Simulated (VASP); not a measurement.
# CdF2 in VASP: notebook

Aim: see how the results for CdF2 move with the level of theory and the settings. Levels: LDA, PBEsol. Tasks: single point.

Program: VASP 6.6.1. These are calculated values, not measurements. Logs are shortened: lines on timing, memory, paths and dates and some standing lists are left out, and cuts for length are marked.

## 1. The cell of the first run

The cell holds a slab with vacuum, 3 atoms: a = 3.219 Å, b = 3.219 Å, c = 28.587 Å, α = 90.00°, β = 90.00°, γ = 120.00°.

## 2. Single point, LDA

INCAR

```
PREC = Accurate
ENCUT = 520
EDIFF = 1E-6
ISMEAR = -1
SIGMA = 0.02
LREAL = False
LASPH = True
NELM = 100
ALGO = Normal
ISIF = 2
LWAVE = False
LCHARG = False
LDIPOL = True
IDIPOL = 3
DIPOL = 0.5 0.5 0.315
NBANDS = 20
```

KPOINTS

```
regular mesh
0
Gamma
  12 12 1
```

POSCAR

```
CdF2
1.0
    3.2190143105      0.0000000000      0.0000000000
   -1.6095071553      2.7877481680      0.0000000000
    0.0000000000      0.0000000000     28.5868290424
Cd F
1 2
Direct
    0.3333333333      0.6666666667      0.3148303013
    0.6666666667      0.3333333333      0.3578159784
    0.6666666667      0.3333333333      0.2718446241
```

Potentials or basis: VASP PAW LDA potentials, release 64 (Cd, F).

On the command line:

```sh
$ cat potpaw_LDA.64/Cd/POTCAR potpaw_LDA.64/F/POTCAR > POTCAR
$ mpirun -np 1 vasp_std > vasp.out
```

OUTCAR:

```text
PREC = Accurate
   ENCUT = 520
   EDIFF = 1E-6
   ISMEAR = -1
   LREAL = False
   LASPH = True
   NELM = 100
   ISIF = 2

 ion  position               nearest neighbor table
   1  0.333  0.667  0.315-   2 2.23   2 2.23   2 2.23   3 2.23   3 2.23   3 2.23
   2  0.667  0.333  0.358-   1 2.23   1 2.23   1 2.23
   3  0.667  0.333  0.272-   1 2.23   1 2.23   1 2.23

  LATTYP: Found a hexagonal cell.
 ALAT       =     3.2190143105
 C/A-ratio  =     8.8806157056

  Lattice vectors:

 A1 = (   3.2190143105,   0.0000000000,   0.0000000000)
 A2 = (  -1.6095071553,   2.7877481680,   0.0000000000)
 A3 = (   0.0000000000,   0.0000000000,  28.5868290424)

Analysis of symmetry for initial positions (statically):
=====================================================================
 Subroutine PRICEL returns:
 Original cell was already a primitive cell.

 Routine SETGRP: Setting up the symmetry group for a
 hexagonal supercell.

 Subroutine GETGRP returns: Found 12 space group operations
 (whereof  6 operations were pure point group operations)
 out of a pool of 24 trial point group operations.

The static configuration has the point symmetry C_3v.
 The point group associated with its full space group is D_3h.

Analysis of symmetry for dynamics (positions and initial velocities):
=====================================================================
 Subroutine PRICEL returns:
 Original cell was already a primitive cell.

 Routine SETGRP: Setting up the symmetry group for a
 hexagonal supercell.

 Subroutine GETGRP returns: Found 12 space group operations
 (whereof  6 operations were pure point group operations)
 out of a pool of 24 trial point group operations.

The dynamic configuration has the point symmetry C_3v.
 The point group associated with its full space group is D_3h.

 Subroutine INISYM returns: Found 12 space group operations
 (whereof  6 operations are pure point group operations),
 and found     1 'primitive' translations

----------------------------------------------------------------------------------------

                                     Primitive cell

  volume of cell :     256.5325

  direct lattice vectors                    reciprocal lattice vectors
     3.219014310  0.000000000  0.000000000     0.310654102  0.179356229  0.000000000
    -1.609507155  2.787748168  0.000000000     0.000000000  0.358712459  0.000000000
     0.000000000  0.000000000 28.586829042     0.000000000  0.000000000  0.034981145

  length of vectors
     3.219014310  3.219014310 28.586829042     0.358712459  0.358712459  0.034981145

  position of ions in fractional coordinates (direct lattice)
     0.333333333  0.666666667  0.314830301
     0.666666667  0.333333333  0.357815978
     0.666666667  0.333333333  0.271844624

  ion indices of the primitive-cell ions
   primitive index   ion index
                 1           1
                 2           2
                 3           3

----------------------------------------------------------------------------------------

 KPOINTS: regular mesh

Automatic generation of k-mesh.
 Grid dimensions read from file:
 generate k-points for:   12   12    1

 Generating k-lattice:

  Cartesian coordinates                     Fractional coordinates (reciprocal lattice)
     0.025887842  0.014946352  0.000000000     0.083333333  0.000000000  0.000000000
     0.000000000  0.029892705  0.000000000     0.000000000  0.083333333  0.000000000
     0.000000000  0.000000000  0.034981145     0.000000000  0.000000000  1.000000000

  Length of vectors
     0.029892705  0.029892705  0.034981145

  Shift w.r.t. Gamma in fractional coordinates (k-lattice)
     0.000000000  0.000000000  0.000000000

 Subroutine IBZKPT returns following result:
 ===========================================

 Found     19 irreducible k-points:

 Following reciprocal coordinates:
            Coordinates               Weight
  0.000000  0.000000  0.000000      1.000000
  0.083333  0.000000  0.000000      6.000000
  0.166667 -0.000000  0.000000      6.000000
  0.250000  0.000000  0.000000      6.000000
  0.333333 -0.000000  0.000000      6.000000
  0.416667  0.000000  0.000000      6.000000
[... 11 lines left out ...]
  0.333333  0.250000  0.000000     12.000000
  0.333333  0.333333  0.000000      2.000000
   k-points           NKPTS =     19   k-points in BZ     NKDIM =     19   number of bands    NBANDS=     20
   number of dos      NEDOS =    301   number of ions     NIONS =      3
   total plane-waves  NPLWV = 124416
   dimension x,y,z NGX =    24 NGY =   24 NGZ =  216
   dimension x,y,z NGXF=    48 NGYF=   48 NGZF=  432
   ions per type =               1   2
   NGX,Y,Z   is equivalent  to a cutoff of  12.39, 12.39, 12.56 a.u.
   NGXF,Y,Z  is equivalent  to a cutoff of  24.79, 24.79, 25.12 a.u.
 SYSTEM =  unknown system
   PREC   = accura    normal or accurate (medium, high low for compatibility)
   ISTART =      0    job   : 0-new  1-cont  2-samecut
   ICHARG =      2    charge: 1-file 2-atom 10-const
   ISPIN  =      1    spin polarized calculation?
   LNONCOLLINEAR =      F non collinear calculations
   LSORBIT =      F    spin-orbit coupling
   LASPH  =      T    aspherical Exc in radial PAW
   ENCUT  =  520.0 eV  38.22 Ry    6.18 a.u.   5.99  5.99 53.15*2*pi/ulx,y,z
   NELM   =    100;   NELMIN=  2; NELMDL= -5     # of ELM steps
   EDIFF  = 0.1E-05   stopping-criterion for ELM
   LREAL  =      F    real-space projection
   EDIFFG = 0.1E-04   stopping-criterion for IOM
   NSW    =      0    number of steps for IOM
   IBRION =     -1    ionic relax: 0-MD 1-quasi-New 2-CG
   NFREE  =      0    steps in history (QN), initial steepest desc. (CG)
   ISIF   =      2    stress and relaxation
   ISYM   =      2    0-nonsym 1-usesym 2-fastsym
   POTIM  = 0.5000    time-step for ionic-motion
   TEBEG  =    0.0;   TEEND  =   0.0 temperature during run
   PSTRESS=    0.0 pullay stress
   NELECT =      26.0000    total number of electrons
   NUPDOWN=      -1.0000    fix difference up-down
   EMIN   =  10.00;   EMAX   =-10.00  energy-range for DOS
   EFERMI =   0.00;   METHOD = LEGACY
   ISMEAR =    -1;   SIGMA  =   0.02  broadening in eV -4-tet -1-fermi 0-gaus
   EFERMI_NEDOS =   21; number of points for ismear=-14 and -15
   IALGO  =     38    algorithm
   IMIX   =      4    mixing-type and parameters
     AMIX     =   0.40;   BMIX     =  1.00
     AMIX_MAG =   1.60;   BMIX_MAG =  1.00
  volume/ion in A,a.u.               =      85.51       577.06
  Fermi-wavevector in a.u.,A,eV,Ry     =   0.763282  1.442394  7.926750  0.582600
  Thomas-Fermi vector in A             =   1.862930
   LORBIT       =      0    0 simple, 1 ext, 2 COOP (PROOUT), +10 PAW based schemes
   GGA     = CA    functional components
   LHFCALC =     F    Hartree Fock is set to
   AEXX    =    0.0000 exact exchange contribution
   IVDW    =     0    specifies the selected vdW correction
   LEPSILON=     F    determine dielectric tensor
   LRPA    =     F    only Hartree local field effects (RPA)
 non-spin polarized calculation
  energy-cutoff  :      520.00
  volume of cell :      256.53
 maximum number of plane-waves:      6984
 NGX is ok and might be reduce to    24
   NGX = 11   NGY = 11   NGZ =107

 dipolmoment           0.000000      0.000000      0.000000 electrons x Angstroem

 number of electron      26.0000032 magnetization

 dipolmoment           0.000000      0.000000     -0.000000 electrons x Angstroem

 Free energy of the ion-electron system (eV)
  ---------------------------------------------------
  ext. energy  EPLUGINS =         0.00000000
  ---------------------------------------------------
  free energy    TOTEN  =       -11.67952322 eV

  energy without entropy =      -11.67952322  energy(sigma->0) =      -11.67952322

 E-fermi :  -8.2685     XC(G=0):  -2.0602

 val. band max:       -8.7878591874   @ k =   0.2500   0.2500   0.0000
 cond. band min:      -5.7695193840   @ k =   0.0000   0.0000   0.0000
 fundamental gap:      3.0183398034
 Fermi energy:        -8.2684907456

 k-point     1 :       0.0000    0.0000    0.0000
  band No.  band energies     occupation
      1     -28.8531      2.00000
      2     -28.2587      2.00000
      3     -14.4306      2.00000
      4     -14.3271      2.00000
      5     -14.3271      2.00000
      6     -13.6192      2.00000
[... 12 lines left out ...]
     19       1.9672      0.00000
     20       2.0815      0.00000

 k-point     2 :       0.0833    0.0000    0.0000
  band No.  band energies     occupation
      1     -28.8372      2.00000
      2     -28.2540      2.00000
      3     -14.4076      2.00000
      4     -14.3019      2.00000
      5     -14.2710      2.00000
      6     -13.6487      2.00000
[... 12 lines left out ...]
     19       2.1068      0.00000
     20       2.2088      0.00000

 k-point     3 :       0.1667   -0.0000    0.0000
  band No.  band energies     occupation
      1     -28.7934      2.00000
      2     -28.2411      2.00000
      3     -14.4389      2.00000
      4     -14.1225      2.00000
      5     -14.1109      2.00000
      6     -13.7271      2.00000
[... 12 lines left out ...]
     19       2.5241      0.00000
     20       2.5888      0.00000

 k-point     4 :       0.2500    0.0000    0.0000
  band No.  band energies     occupation
      1     -28.7337      2.00000
      2     -28.2233      2.00000
      3     -14.4822      2.00000
      4     -13.8730      2.00000
      5     -13.8383      2.00000
      6     -13.8299      2.00000
[... 314 lines left out ...]
 k-point    18 :       0.3333    0.2500    0.0000
  band No.  band energies     occupation
      1     -28.5940      2.00000
      2     -28.1791      2.00000
      3     -14.4252      2.00000
      4     -14.0064      2.00000
      5     -13.5755      2.00000
      6     -13.3281      2.00000
[... 12 lines left out ...]
     19       5.4663      0.00000
     20       6.1962      0.00000

 k-point    19 :       0.3333    0.3333    0.0000
  band No.  band energies     occupation
      1     -28.5863      2.00000
      2     -28.1765      2.00000
      3     -14.4789      2.00000
      4     -13.8372      2.00000
      5     -13.6317      2.00000
      6     -13.3248      2.00000
[... 12 lines left out ...]
     19       6.2561      0.00000
     20       6.3675      0.00000

------------------------ aborting loop because EDIFF is reached ----------------------------------------

 vacuum level on the upper side and lower side of the slab       (xc-potential included)        -0.238        -0.238

  FORCE on cell =-STRESS in cart. coord.  units (eV):
  Direction    XX          YY          ZZ          XY          YZ          ZX
  --------------------------------------------------------------------------------------
  -------------------------------------------------------------------------------------
  Total        0.3935781      0.3935781      0.2655580     -0.0000000      0.0000000      0.0000000
  in kB        2.4580972      2.4580972      1.6585458     -0.0000000      0.0000000      0.0000000
  external PRESSURE =       2.1915801 kB  Pullay stress =       0.0000000 kB

 VOLUME and BASIS-vectors are now :
 -----------------------------------------------------------------------------
  energy-cutoff  :      520.00
  volume of cell :      256.53
      direct lattice vectors                 reciprocal lattice vectors
     3.219014310  0.000000000  0.000000000     0.310654102  0.179356229  0.000000000
    -1.609507155  2.787748168  0.000000000     0.000000000  0.358712459  0.000000000
     0.000000000  0.000000000 28.586829042     0.000000000  0.000000000  0.034981145

 POSITION                                       TOTAL-FORCE (eV/Angst)
 -----------------------------------------------------------------------------------
     -0.00000      1.85850      9.00000        -0.000000      0.000000     -0.000000
      1.60951      0.92925     10.22882        -0.000000     -0.000000      0.141557
      1.60951      0.92925      7.77118         0.000000     -0.000000     -0.141557
 -----------------------------------------------------------------------------------
    total drift:                               -0.000000      0.000000      0.000003

  FREE ENERGIE OF THE ION-ELECTRON SYSTEM (eV)
  ---------------------------------------------------
  free  energy   TOTEN  =       -11.6795232245 eV

  energy  without entropy=      -11.6795232245  energy(sigma->0) =      -11.67952322

 vacuum level on the upper side and lower side of the slab         1.067         1.067
```

Run time: 2 min. Hardware: 1 thread of Oxide Virtual Turin-like, shared host; peak memory 0.27 GiB.

What came out:

| Quantity | Value |
| --- | --- |
| Free energy | -11.6795 eV |
| Largest force | 0.142 eV/Å |
| Band gap on the k mesh | 3.02 eV (least direct gap 3.44 eV) |

Forces on the atoms (eV/Å):
```
Cd   0.000  0.000  0.000
F    0.000  0.000  0.142
F    0.000  0.000 -0.142
```

Levels at points of the mesh, in eV from the valence-band top:
```
           k point  band 9  band 10  band 11  band 12  band 13  band 14  band 15  band 16  band 17  band 18
(0.00, 0.00, 0.00)   -0.57    -0.44    -0.44    -0.43    -0.43     3.02     7.95     9.78    10.07    10.13
(0.50, 0.00, 0.00)   -1.75    -1.70    -1.45    -0.06    -0.04     7.70     8.13    12.30    13.63    13.69
```

## 3. Single point, PBEsol

This run uses another cell than the first one.

INCAR

```
PREC = Accurate
ENCUT = 520
EDIFF = 1E-6
ISMEAR = -1
SIGMA = 0.02
LREAL = F
LASPH = T
NELM = 80
ALGO = Normal
ISIF = 2
LWAVE = F
LCHARG = T
LDIPOL = T
IDIPOL = 3
DIPOL = 0.5 0.5 0.315
GGA = PS
LELF = T
LVHAR = T
LVACPOTAV = T
NBANDS = 20
```

KPOINTS

```
Automatic mesh
0
Gamma
  12 12 1
```

POSCAR

```
CdF2
1.0
    3.2726446804      0.0000000000      0.0000000000
   -1.6363223402      2.8341934308      0.0000000000
    0.0000000000      0.0000000000     28.5868290424
Cd F
1 2
Direct
    0.3333333333      0.6666666667      0.3148303013
    0.6666666667      0.3333333333      0.3582923780
    0.6666666667      0.3333333333      0.2713682246
```

Potentials or basis: VASP PAW PBE potentials, release 64 (Cd, F).

On the command line:

```sh
$ cat potpaw_PBE.64/Cd/POTCAR potpaw_PBE.64/F/POTCAR > POTCAR
$ mpirun -np 1 vasp_std > vasp.out
```

Run time: 2.7 min. Hardware: 1 thread of Oxide Virtual Turin-like, shared host; peak memory 0.33 GiB.

Results (log left out):

```
Free energy            : -10.7427 eV
Largest force          : 0.104 eV/Å
Band gap on the k mesh : 3.00 eV (least direct gap 3.41 eV)
```

Forces in eV/Å, atoms in the order of the input:
```
Cd   0.000  0.000  0.000
F    0.000  0.000  0.104
F    0.000  0.000 -0.104
```

Levels at points of the mesh, in eV from the valence-band top:
| k point | band 11 | band 12 | band 13 | band 14 | band 15 | band 16 |
| --- | --- | --- | --- | --- | --- | --- |
| (0.00, 0.00, 0.00) | -0.45 | -0.41 | -0.41 | 3.00 | 7.94 | 9.54 |
| (0.50, 0.00, 0.00) | -1.35 | -0.11 | -0.02 | 7.45 | 7.99 | 12.19 |

Caveat: the PAW data sets were made with another functional, which shifts forces and pressure a little.
